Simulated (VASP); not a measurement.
The system is Cu.

```
Cu
1.0
     0.00000    1.80748    1.80748
     1.80748    0.00000    1.80748
     1.80748    1.80748    0.00000
Cu
1
Cartesian
  0.0000 0.0000 0.0000
```

* Program: VASP 6.6.1
* Task: relaxation of cell and atoms
* Functional: r2SCAN
* Potentials or basis: VASP PAW PBE potentials, release 64 (Cu)
* Cutoff: 660 eV
* k mesh: 15 × 15 × 15
* Occupations: fermi-dirac, width 0.1 eV
* Spin: no spin polarisation

At the start: pressure -4.4 GPa; volume 11.81 Å³/atom.

Q: How do energy, volume and symmetry change on relaxing?

A: Over 3 steps the energy falls by 4.7 meV/atom and the volume is 11.48 Å³/atom (-2.8 %); space group Fm-3m (No. 225, to 0.1 Å) before and after.

The path:
```tsv
step	energy change (eV)	largest force (eV/Å)	pressure (GPa)	volume (Å³)
1	0.0000	0.0000	-4.39	11.81
2	-0.0027	0.0000	2.97	11.27
3	-0.0047	0.0000	-0.01	11.48
```

Final structure:
```
Cu
1.0
     0.00000    1.79025    1.79025
     1.79025    0.00000    1.79025
     1.79025    1.79025    0.00000
Cu
1
Direct
  0.00000 0.00000 0.00000
```

Caveat: the PAW data sets were made with another functional, which shifts forces and pressure a little.

Cost: the r2SCAN cell relaxation behind this needed 3 min on one MPI rank of Intel Xeon 8481C. The command was `mpirun -np 1 vasp_std > vasp.out`. The host was shared with other jobs, which can slow a run.
